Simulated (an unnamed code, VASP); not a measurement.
## Two plane-wave programs on CoO

```
Co O
1.0
     3.26828    0.00000    0.00000
    -1.63414    2.83042    0.00000
     0.00000    0.00000    7.48748
Co O
3 3
Direct
  0.71980 0.00000 0.66667
  0.00000 0.71980 0.33333
  0.28020 0.28020 0.00000
  0.48890 0.00000 0.16667
  0.00000 0.48890 0.83333
  0.51110 0.51110 0.50000
```

Alike in both runs: task single point; functional PBE; k mesh 6 × 6 × 4; occupations gaussian, width 0.1 eV; collinear spin.

|  | VASP | unnamed code |
| --- | --- | --- |
| version | VASP 6.6.1 | unnamed code |
| potentials or method | VASP PAW PBE potentials, release 64 (Co, O) | scalar-relativistic, plane waves, PAW |
| plane-wave cutoff (eV) | 520 | 420 |
| valence electrons in the cell | 45 | 69 |

The unnamed code gave:

* gap on the k mesh at the Fermi level (eV): none
* pressure (GPa): -4.7
* traceless stress, the component that is largest in VASP (GPa): 4.16
* rms of the force components (eV/Å): 0.172
* net moment per atom (μB): 1.50
* size of the moment on the site where the two differ most (μB): 2.31

**Question.** What did VASP give for the same quantities?

**Answer.** gap on the k mesh at the Fermi level (eV): none; pressure (GPa): -4.9; traceless stress, the component that is largest in VASP (GPa): 4.39; rms of the force components (eV/Å): 0.185; net moment per atom (μB): 1.50; size of the moment on the site where the two differ most (μB): 2.55.

Site moments also hang on the region over which each program counts them. Atom by atom the forces differ by 0.014 eV/Å (rms over components). A gap of «none» marks a metal or a gap that the smearing closes. VASP's potentials hold 45 valence electrons a cell and the unnamed code's 69, so a difference there can come from the potentials and not from the codes.

The k mesh is coarse, so the values compare programs but aren't converged.

Run times:

|  | VASP | unnamed code |
| --- | --- | --- |
| wall time | not given | 23 s |
| run on | 1 core | 1 thread |
| processor | Intel Xeon 6975P-C (Granite Rapids) | Arm Neoverse V2 |
| launch command | `mpirun -np 1 vasp_std > vasp.out` | `dft run input.yaml --threads 1 --pin off --max-ram 2560MiB --backend cpu --events-out ev --progress --plain --runs-dir out` |

Each time is that of a single run on a host shared with other jobs, which can slow it. A run may also have computed things that aren't shown. The unnamed code was a development build.
